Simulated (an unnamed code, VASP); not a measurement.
## One calculation of C, two programs

```
C
1.0
     3.57167    0.00000    0.00000
     0.00000    3.57167    0.00000
     0.00000    0.00000    3.57167
C
8
Direct
  0.00000 0.00000 0.00000
  0.00000 0.50000 0.50000
  0.50000 0.00000 0.50000
  0.50000 0.50000 0.00000
  0.25000 0.25000 0.25000
  0.25000 0.75000 0.75000
  0.75000 0.25000 0.75000
  0.75000 0.75000 0.25000
```

Alike in both runs: functional PBE; k mesh 6 × 6 × 6; no spin polarisation.

The unnamed code relaxed the structure, and its values are those at the end. VASP's run is a single point on that final structure, the one shown.

|  | VASP | unnamed code |
| --- | --- | --- |
| version | VASP 6.6.1 | unnamed code |
| potentials or method | VASP PAW PBE potentials, release 64 (C) | scalar-relativistic, plane waves, PAW |
| plane-wave cutoff (eV) | 520 | 520 |
| occupations | gaussian, width 0.01 eV | fixed |
| valence electrons in the cell | 32 | 32 |

|  | VASP | unnamed code | unnamed code less VASP |
| --- | --- | --- | --- |
| gap on the k mesh at the Fermi level (eV) | 4.14 | 4.15 | +0.010 |
| least direct gap on the mesh (eV) | 4.75 | 4.76 | +0.011 |
| pressure (GPa) | 0.6 | 0.0 | -0.63 |

How long it took:

|  | unnamed code | VASP |
| --- | --- | --- |
| wall time | 1.8 s | not given |
| run on | 8 threads | 1 core |
| processor | Intel Xeon Platinum 8488C (Sapphire Rapids) | AMD EPYC 7R43 (Zen 3) |
| launch command | `dft run input.yaml --threads 8 --pin off --max-ram 18432MiB --backend cpu --events-out ev --progress --plain --runs-dir out` | `mpirun -np 1 vasp_std > vasp.out` |

Each time is that of a single run on a shared host, so it is rough. The unnamed code's time covers its whole relaxation, of 4 steps. The unnamed code was a development build. These times show the scale of the cost.
